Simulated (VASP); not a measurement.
# SnO (P1) in VASP: a series of runs

SnO is run at these levels: PBEsol; tasks: single point.

Everything below comes from runs of VASP 6.6.1. Logs are shortened: lines on timing, memory, paths and dates and some standing lists are left out, and cuts for length are marked.

### Step 1. The cell of the first run

The typed cell holds 4 atoms: a = 3.316 Å, b = 5.705 Å, c = 3.894 Å, α = 90.00°, β = 90.00°, γ = 90.00°.

### Step 2. Single point, PBEsol (atom 1 (Sn) moved +0.100 Å along Cartesian [1 -1 0])

The input, INCAR:

```
SYSTEM = SnO
ALGO = Normal ; EDIFF = 1E-6
ENCUT = 520 ; GGA = PS
ISIF = 2 ; ISMEAR = 0
LASPH = .True. ; LCHARG = .False.
LREAL = .False. ; LWAVE = .False.
NBANDS = 28 ; NELM = 80
PREC = Accurate ; SIGMA = 0.05
```

The input, KPOINTS:

```
k-points
0
Gamma
  8 6 8
  0 0 0
```

The input, POSCAR:

```
SnO
1.0
    3.3156061815      0.0000000000      0.0000000000
    0.0000000000      5.7049851891      0.0000000000
    0.0000000000      0.0000000000      3.8941648049
Sn O
2 2
Direct
    0.0213266215      0.2213947389      0.5261742991
    0.5000000000      0.7662107192      0.0261742991
    0.0000000000      0.8853564082      0.7238267009
    0.5000000000      0.1146435918      0.2238267009
```

Potentials or basis: VASP PAW PBE potentials, release 64 (Sn_d, O).

Started as:

```console
$ cat potpaw_PBE.64/Sn_d/POTCAR potpaw_PBE.64/O/POTCAR > POTCAR
$ mpirun -np 1 vasp_std > vasp.out
```

OUTCAR:

```text
SYSTEM = SnO
   EDIFF = 1E-6
   ENCUT = 520
   GGA = PS
   ISIF = 2
   ISMEAR = 0
   LASPH = .True.
   LREAL = .False.
   NELM = 80
   PREC = Accurate

 ion  position               nearest neighbor table
   1  0.021  0.221  0.526-   3 2.07   4 2.07   4 2.18   2 3.61   2 3.61   2 3.68   2 3.68
   2  0.500  0.766  0.026-   4 2.13   3 2.14   3 2.14   1 3.61   1 3.61   1 3.68   1 3.68
   3  0.000  0.885  0.724-   1 2.07   2 2.14   2 2.14
   4  0.500  0.115  0.224-   1 2.07   2 2.13   1 2.18

  LATTYP: Found a simple orthorhombic cell.
 ALAT       =     3.3156061815
 B/A-ratio  =     1.1744955799
 C/A-ratio  =     1.7206462037

  Lattice vectors:

 A1 = (  -3.3156061815,   0.0000000000,   0.0000000000)
 A2 = (   0.0000000000,   0.0000000000,   3.8941648049)
 A3 = (   0.0000000000,   5.7049851891,   0.0000000000)

Analysis of symmetry for initial positions (statically):
=====================================================================
 Subroutine PRICEL returns:
 Original cell was already a primitive cell.

 Routine SETGRP: Setting up the symmetry group for a
 simple orthorhombic supercell.

 Subroutine GETGRP returns: Found  1 space group operations
 (whereof  1 operations were pure point group operations)
 out of a pool of  8 trial point group operations.

The static configuration has the point symmetry C_1 .

Analysis of symmetry for dynamics (positions and initial velocities):
=====================================================================
 Subroutine PRICEL returns:
 Original cell was already a primitive cell.

 Routine SETGRP: Setting up the symmetry group for a
 simple orthorhombic supercell.

 Subroutine GETGRP returns: Found  1 space group operations
 (whereof  1 operations were pure point group operations)
 out of a pool of  8 trial point group operations.

The dynamic configuration has the point symmetry C_1 .

 Subroutine INISYM returns: Found  1 space group operations
 (whereof  1 operations are pure point group operations),
 and found     1 'primitive' translations

----------------------------------------------------------------------------------------

                                     Primitive cell

  volume of cell :      73.6600

  direct lattice vectors                    reciprocal lattice vectors
     3.315606182  0.000000000  0.000000000     0.301603974  0.000000000  0.000000000
     0.000000000  5.704985189  0.000000000     0.000000000  0.175285293  0.000000000
     0.000000000  0.000000000  3.894164805     0.000000000  0.000000000  0.256794473

  length of vectors
     3.315606182  5.704985189  3.894164805     0.301603974  0.175285293  0.256794473

  position of ions in fractional coordinates (direct lattice)
     0.021326622  0.221394739  0.526174299
     0.500000000  0.766210719  0.026174299
     0.000000000  0.885356408  0.723826701
     0.500000000  0.114643592  0.223826701

  ion indices of the primitive-cell ions
   primitive index   ion index
                 1           1
                 2           2
                 3           3
                 4           4

----------------------------------------------------------------------------------------

 KPOINTS: k-points

Automatic generation of k-mesh.
 Grid dimensions read from file:
 generate k-points for:    8    6    8

 Generating k-lattice:

  Cartesian coordinates                     Fractional coordinates (reciprocal lattice)
     0.037700497  0.000000000  0.000000000     0.125000000  0.000000000  0.000000000
     0.000000000  0.029214215  0.000000000     0.000000000  0.166666667  0.000000000
     0.000000000  0.000000000  0.032099309     0.000000000  0.000000000  0.125000000

  Length of vectors
     0.037700497  0.029214215  0.032099309

  Shift w.r.t. Gamma in fractional coordinates (k-lattice)
     0.000000000  0.000000000  0.000000000

 Subroutine IBZKPT returns following result:
 ===========================================

 Found    196 irreducible k-points:

 Following reciprocal coordinates:
            Coordinates               Weight
  0.000000  0.000000  0.000000      1.000000
  0.125000  0.000000  0.000000      2.000000
  0.250000  0.000000  0.000000      2.000000
  0.375000  0.000000  0.000000      2.000000
  0.500000  0.000000  0.000000      1.000000
  0.000000  0.166667  0.000000      2.000000
[... 16 lines left out ...]
  0.125000  0.500000  0.000000      2.000000
  0.250000  0.500000  0.000000      2.000000
 [... further k-points ...]
   k-points           NKPTS =    196   k-points in BZ     NKDIM =    196   number of bands    NBANDS=     28
   number of dos      NEDOS =    301   number of ions     NIONS =      4
   total plane-waves  NPLWV =  35280
   dimension x,y,z NGX =    28 NGY =   42 NGZ =   30
   dimension x,y,z NGXF=    56 NGYF=   84 NGZF=   60
   ions per type =               2   2
   NGX,Y,Z   is equivalent  to a cutoff of  14.04, 12.24, 12.81 a.u.
   NGXF,Y,Z  is equivalent  to a cutoff of  28.08, 24.48, 25.61 a.u.
 SYSTEM =  SnO
   PREC   = accura    normal or accurate (medium, high low for compatibility)
   ISTART =      0    job   : 0-new  1-cont  2-samecut
   ICHARG =      2    charge: 1-file 2-atom 10-const
   ISPIN  =      1    spin polarized calculation?
   LNONCOLLINEAR =      F non collinear calculations
   LSORBIT =      F    spin-orbit coupling
   LASPH  =      T    aspherical Exc in radial PAW
   ENCUT  =  520.0 eV  38.22 Ry    6.18 a.u.   6.16 10.61  7.24*2*pi/ulx,y,z
   NELM   =     80;   NELMIN=  2; NELMDL= -5     # of ELM steps
   EDIFF  = 0.1E-05   stopping-criterion for ELM
   LREAL  =      F    real-space projection
   EDIFFG = 0.1E-04   stopping-criterion for IOM
   NSW    =      0    number of steps for IOM
   IBRION =     -1    ionic relax: 0-MD 1-quasi-New 2-CG
   NFREE  =      0    steps in history (QN), initial steepest desc. (CG)
   ISIF   =      2    stress and relaxation
   ISYM   =      2    0-nonsym 1-usesym 2-fastsym
   POTIM  = 0.5000    time-step for ionic-motion
   TEBEG  =    0.0;   TEEND  =   0.0 temperature during run
   PSTRESS=    0.0 pullay stress
   NELECT =      40.0000    total number of electrons
   NUPDOWN=      -1.0000    fix difference up-down
   EMIN   =  10.00;   EMAX   =-10.00  energy-range for DOS
   EFERMI =   0.00;   METHOD = LEGACY
   ISMEAR =     0;   SIGMA  =   0.05  broadening in eV -4-tet -1-fermi 0-gaus
   EFERMI_NEDOS =   21; number of points for ismear=-14 and -15
   IALGO  =     38    algorithm
   IMIX   =      4    mixing-type and parameters
     AMIX     =   0.40;   BMIX     =  1.00
     AMIX_MAG =   1.60;   BMIX_MAG =  1.00
  volume/ion in A,a.u.               =      18.42       124.27
  Fermi-wavevector in a.u.,A,eV,Ry     =   1.335624  2.523963 24.271319  1.783892
  Thomas-Fermi vector in A             =   2.464314
   LORBIT       =      0    0 simple, 1 ext, 2 COOP (PROOUT), +10 PAW based schemes
   GGA     = PS    functional components
   LHFCALC =     F    Hartree Fock is set to
   AEXX    =    0.0000 exact exchange contribution
   IVDW    =     0    specifies the selected vdW correction
   LEPSILON=     F    determine dielectric tensor
   LRPA    =     F    only Hartree local field effects (RPA)
 non-spin polarized calculation
 Gauss-broadening in eV      SIGMA  =   0.05
  energy-cutoff  :      520.00
  volume of cell :       73.66
 maximum number of plane-waves:      2004
 NGX is ok and might be reduce to    28

 number of electron      40.0000014 magnetization

 Free energy of the ion-electron system (eV)
  ---------------------------------------------------
  ext. energy  EPLUGINS =         0.00000000
  ---------------------------------------------------
  free energy    TOTEN  =       -23.77428906 eV

  energy without entropy =      -23.77428906  energy(sigma->0) =      -23.77428906

 E-fermi :   5.8941     XC(G=0): -10.2163

 val. band max:        5.6586422463   @ k =   0.0000   0.0000   0.0000
 cond. band min:       6.9514763001   @ k =   0.3750   0.5000   0.0000
 fundamental gap:      1.2928340538
 Fermi energy:         5.8940905748

 k-point     1 :       0.0000    0.0000    0.0000
  band No.  band energies     occupation
      1     -15.6442      2.00000
      2     -15.2174      2.00000
      3     -15.1129      2.00000
      4     -15.1026      2.00000
      5     -15.0293      2.00000
      6     -15.0141      2.00000
[... 20 lines left out ...]
     27      14.8932      0.00000
     28      15.3472      0.00000

 k-point     2 :       0.1250    0.0000    0.0000
  band No.  band energies     occupation
      1     -15.6378      2.00000
      2     -15.2165      2.00000
      3     -15.1560      2.00000
      4     -15.0875      2.00000
      5     -15.0402      2.00000
      6     -15.0207      2.00000
[... 20 lines left out ...]
     27      14.8546      0.00000
     28      15.5957      0.00000

 k-point     3 :       0.2500    0.0000    0.0000
  band No.  band energies     occupation
      1     -15.6309      2.00000
      2     -15.3478      2.00000
      3     -15.1307      2.00000
      4     -15.0705      2.00000
      5     -15.0614      2.00000
      6     -15.0216      2.00000
[... 20 lines left out ...]
     27      14.5699      0.00000
     28      15.7380      0.00000

 k-point     4 :       0.3750    0.0000    0.0000
  band No.  band energies     occupation
      1     -15.6295      2.00000
      2     -15.4879      2.00000
      3     -15.0960      2.00000
      4     -15.0880      2.00000
      5     -15.0598      2.00000
      6     -15.0059      2.00000
[... 20 lines left out ...]
     27      14.8382      0.00000
     28      15.8701      0.00000

 k-point     5 :       0.5000    0.0000    0.0000
  band No.  band energies     occupation
      1     -15.6225      2.00000
      2     -15.5508      2.00000
      3     -15.0995      2.00000
      4     -15.0812      2.00000
      5     -15.0580      2.00000
      6     -15.0029      2.00000
[... 20 lines left out ...]
     27      15.6719      0.00000
     28      15.8204      0.00000

 k-point     6 :       0.0000    0.1667    0.0000
  band No.  band energies     occupation
      1     -15.6420      2.00000
      2     -15.2180      2.00000
      3     -15.1127      2.00000
      4     -15.1022      2.00000
      5     -15.0281      2.00000
      6     -15.0138      2.00000
[... 463 lines left out ...]
      5     -15.0523      2.00000
      6     -14.9970      2.00000
[... 20 lines left out ...]
     27      15.0808      0.00000
     28      15.2644      0.00000

 k-point    22 :       0.0000    0.5000    0.0000
  band No.  band energies     occupation
      1     -15.6355      2.00000
      2     -15.2198      2.00000
      3     -15.1121      2.00000
      4     -15.1011      2.00000
      5     -15.0239      2.00000
      6     -15.0137      2.00000
[... 20 lines left out ...]
     27      15.4886      0.00000
     28      16.2291      0.00000

 k-point    23 :       0.1250    0.5000    0.0000
  band No.  band energies     occupation
      1     -15.6312      2.00000
      2     -15.2167      2.00000
      3     -15.1564      2.00000
      4     -15.0875      2.00000
      5     -15.0401      2.00000
      6     -15.0147      2.00000
[... 20 lines left out ...]
     27      14.7620      0.00000
     28      16.3692      0.00000

 k-point    24 :       0.2500    0.5000    0.0000
  band No.  band energies     occupation
      1     -15.6292      2.00000
      2     -15.3485      2.00000
      3     -15.1309      2.00000
      4     -15.0741      2.00000
      5     -15.0586      2.00000
      6     -15.0128      2.00000
[... 20 lines left out ...]
     27      15.0878      0.00000
     28      16.0925      0.00000

 [... further k-points ...]

------------------------ aborting loop because EDIFF is reached ----------------------------------------

  FORCE on cell =-STRESS in cart. coord.  units (eV):
  Direction    XX          YY          ZZ          XY          YZ          ZX
  --------------------------------------------------------------------------------------
  -------------------------------------------------------------------------------------
  Total        1.0455609      1.7893968      0.9505943     -0.3794382     -0.1733810     -0.5339886
  in kB       22.7419727     38.9211301     20.6763560     -8.2531521     -3.7712054    -11.6147746
  external PRESSURE =      27.4464863 kB  Pullay stress =       0.0000000 kB

 VOLUME and BASIS-vectors are now :
 -----------------------------------------------------------------------------
  energy-cutoff  :      520.00
  volume of cell :       73.66
      direct lattice vectors                 reciprocal lattice vectors
     3.315606182  0.000000000  0.000000000     0.301603974  0.000000000  0.000000000
     0.000000000  5.704985189  0.000000000     0.000000000  0.175285293  0.000000000
     0.000000000  0.000000000  3.894164805     0.000000000  0.000000000  0.256794473

 POSITION                                       TOTAL-FORCE (eV/Angst)
 -----------------------------------------------------------------------------------
      0.07071      1.26305      2.04901        -0.505187      1.143956      0.195897
      1.65780      4.37122      0.10193         0.030119     -0.347153      0.084275
      0.00000      5.05095      2.81870         0.032337     -0.457549      0.046745
      1.65780      0.65404      0.87162         0.442731     -0.339254     -0.326918
 -----------------------------------------------------------------------------------
    total drift:                               -0.000168     -0.000255     -0.000469

  FREE ENERGIE OF THE ION-ELECTRON SYSTEM (eV)
  ---------------------------------------------------
  free  energy   TOTEN  =       -23.7742890575 eV

  energy  without entropy=      -23.7742890575  energy(sigma->0) =      -23.77428906
```

Wall time 4.8 min (1 thread of Intel Xeon Platinum 8488C (Sapphire Rapids), shared host); peak memory 0.42 GiB.

What came out:

| Item | Value |
| --- | --- |
| Free energy | -23.7743 eV |
| Pressure | 2.7 GPa |
| Largest force | 1.266 eV/Å |
| Band gap on the k mesh | 1.29 eV (least direct gap 1.87 eV) |

Forces in eV/Å, atoms in the order of the input:
```
Sn  -0.505  1.144  0.196
Sn   0.030 -0.347  0.084
O    0.032 -0.458  0.047
O    0.443 -0.339 -0.327
```

Levels at points of the mesh, in eV from the valence-band top:
```csv
k point,band 16,band 17,band 18,band 19,band 20,band 21,band 22,band 23,band 24,band 25
"(0.00, 0.00, 0.00)",-4.31,-3.99,-2.91,-2.39,0.00,3.16,3.28,6.21,6.38,8.14
"(0.50, 0.00, 0.00)",-4.58,-2.99,-2.93,-1.34,-1.10,2.36,2.56,5.75,6.05,6.88
"(0.00, 0.50, 0.00)",-4.28,-4.03,-2.93,-2.00,-1.56,3.28,4.53,4.97,5.56,7.12
"(0.50, 0.50, 0.00)",-4.40,-3.02,-2.94,-1.12,-0.91,1.89,2.07,6.32,6.60,7.17
"(0.00, 0.00, 0.50)",-3.76,-3.54,-3.47,-1.67,-1.47,2.41,2.53,5.36,5.58,7.92
"(0.50, 0.00, 0.50)",-4.37,-3.73,-3.65,-1.24,-1.02,2.28,2.36,4.49,4.67,6.99
"(0.00, 0.50, 0.50)",-3.49,-3.28,-3.22,-1.63,-1.37,1.85,1.99,5.82,6.14,7.78
"(0.50, 0.50, 0.50)",-4.51,-3.98,-3.88,-0.54,-0.35,2.42,2.52,4.22,4.35,6.17
```

Caveat: the cell differs from its parent crystal (atom 1 (Sn) moved +0.100 Å along Cartesian [1 -1 0]); the PAW data sets were made with another functional, which shifts forces and pressure a little; spin-orbit coupling is left out, which moves the levels of the heavy elements. A k mesh can miss the band edges.

### Step 3. Single point, PBEsol (atom 1 (Sn) moved -0.050 Å along Cartesian [1 -1 0])

The input, INCAR:

```
SYSTEM = SnO
  ALGO = Normal
  EDIFF = 1E-6
  ENCUT = 520
  GGA = PS
  ISIF = 2
  ISMEAR = 0
  LASPH = .True.
  LCHARG = .False.
  LREAL = .False.
  LWAVE = .False.
  NBANDS = 28
  NELM = 100
  PREC = Accurate
  SIGMA = 0.05
```

KPOINTS is that of step 2.

POSCAR: that of step 2 with these lines changed.

```diff
@@ -8,3 +8,3 @@
 Direct
-    0.0213266215      0.2213947389      0.5261742991
+   -0.0106633108      0.2399865518      0.5261742991
     0.5000000000      0.7662107192      0.0261742991
```

Potentials or basis: VASP PAW PBE potentials, release 64 (Sn_d, O).

Started as:

```console
$ cat potpaw_PBE.64/Sn_d/POTCAR potpaw_PBE.64/O/POTCAR > POTCAR
$ mpirun -np 1 vasp_std > vasp.out
```

Wall time 4.6 min (1 thread of Intel Xeon Platinum 8488C (Sapphire Rapids), shared host); peak memory 0.42 GiB.

It converged, with:

| Quantity | Value |
| --- | --- |
| Free energy | -23.8242 eV |
| Pressure | -0.8 GPa |
| Largest force | 0.398 eV/Å |
| Band gap on the k mesh | 1.19 eV (least direct gap 1.82 eV) |

Forces in eV/Å, atoms in the order of the input:
```
Sn   0.195 -0.346 -0.022
Sn  -0.012  0.050  0.004
O   -0.023  0.160 -0.041
O   -0.161  0.136  0.059
```

Stress tensor (GPa, compression positive):
```
-0.51  0.38  0.41
 0.38 -1.25  0.15
 0.41  0.15 -0.66
```

Levels at points of the mesh, in eV from the valence-band top:
```tsv
k point	band 17	band 18	band 19	band 20	band 21	band 22	band 23	band 24
(0.00, 0.00, 0.00)	-3.75	-2.67	-2.19	0.00	3.16	3.23	6.19	6.25
(0.50, 0.00, 0.00)	-2.75	-2.72	-1.38	-1.27	2.42	2.52	5.66	5.80
(0.00, 0.50, 0.00)	-3.98	-2.70	-1.82	-1.59	3.27	4.36	5.10	5.46
(0.50, 0.50, 0.00)	-2.76	-2.73	-1.18	-1.09	1.88	1.97	6.30	6.45
(0.00, 0.00, 0.50)	-3.26	-3.24	-1.58	-1.49	2.46	2.51	5.41	5.52
(0.50, 0.00, 0.50)	-3.54	-3.49	-1.29	-1.20	2.02	2.06	4.52	4.59
(0.00, 0.50, 0.50)	-3.10	-3.06	-1.63	-1.51	1.87	1.93	5.86	6.01
(0.50, 0.50, 0.50)	-3.82	-3.77	-0.52	-0.45	2.26	2.31	4.07	4.12
```

Caveat: the cell differs from its parent crystal (atom 1 (Sn) moved -0.050 Å along Cartesian [1 -1 0]); the PAW data sets were made with another functional, which shifts forces and pressure a little; spin-orbit coupling is left out, which moves the levels of the heavy elements. A k mesh can miss the band edges.
